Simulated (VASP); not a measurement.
Write the native input for VASP 6.6.1 that does the following.

| Item | Value |
| --- | --- |
| Task | single point |
| Functional | r2SCAN |
| Potentials or basis | VASP PAW PBE potentials, release 64 (Si, Ni) |
| Cutoff | 660 eV |
| k mesh | 4 × 8 × 8 |
| Occupations | fermi-dirac, width 0.05 eV |
| Spin | no spin polarisation |
| Dipole correction | no |
| Further INCAR settings | ALGO = Normal; EDIFF = 1e-06; NBANDS = 44 |

Crystal: SiNi3.

```
CELL_PARAMETERS angstrom
7.08400 0.00000 0.00000
0.00000 3.54200 0.00000
0.00000 0.00000 3.54200
ATOMIC_POSITIONS crystal
Si 0.00000 0.00000 0.00000
Si 0.50000 0.00000 0.00000
Ni 0.00000 0.50000 0.50000
Ni 0.25000 0.00000 0.50000
Ni 0.25000 0.50000 0.00000
Ni 0.50000 0.50000 0.50000
Ni 0.75000 0.00000 0.50000
Ni 0.75000 0.50000 0.00000
```

One way to write it, as run:

POSCAR

```
SiNi3
1.0
    7.0840000000      0.0000000000      0.0000000000
    0.0000000000      3.5420000000      0.0000000000
    0.0000000000      0.0000000000      3.5420000000
Si Ni
2 6
Direct
    0.0000000000      0.0000000000      0.0000000000
    0.5000000000      0.0000000000      0.0000000000
    0.0000000000      0.5000000000      0.5000000000
    0.2500000000      0.0000000000      0.5000000000
    0.2500000000      0.5000000000      0.0000000000
    0.5000000000      0.5000000000      0.5000000000
    0.7500000000      0.0000000000      0.5000000000
    0.7500000000      0.5000000000      0.0000000000
```

INCAR.step1

```
PREC = Accurate
ENCUT = 660
ISMEAR = -1
SIGMA = 0.05
LREAL = False
LASPH = True
NELM = 120
NBANDS = 44
GGA = PE
ALGO = Normal
EDIFF = 1E-5
LWAVE = True
LCHARG = False
GGA_COMPAT = False
```

INCAR.step2

```
PREC = Accurate
ENCUT = 660
EDIFF = 1E-6
ISMEAR = -1
SIGMA = 0.05
LREAL = False
LASPH = True
NELM = 120
ALGO = Normal
ISIF = 2
LWAVE = False
LCHARG = True
METAGGA = R2SCAN
LMIXTAU = True
LELF = True
LVHAR = True
NBANDS = 44
ISTART = 1
GGA_COMPAT = False
```

KPOINTS

```
Automatic mesh
0
Gamma
  4 8 8
```

Potentials or basis: VASP PAW PBE potentials, release 64 (Si, Ni).

The run is started by

```console
$ cat potpaw_PBE.64/Si/POTCAR potpaw_PBE.64/Ni/POTCAR > POTCAR
$ cp INCAR.step1 INCAR
$ mpirun -np 1 vasp_std > vasp.out
$ cp INCAR.step2 INCAR
$ mpirun -np 1 vasp_std > vasp.out
```

Results of the run:

```json
{
 "Pressure": "-13.3 GPa",
 "Band gap on the k mesh": "zero (bands 34 and 35 overlap by 0.25 eV)"
}
```

Caveat: the cell stands under tension; the PAW data sets were made with another functional, which shifts forces and pressure a little.

It took 15 min on 1 thread of Oxide Virtual Turin-like Processor, on a shared host, peak memory 0.33 GiB.
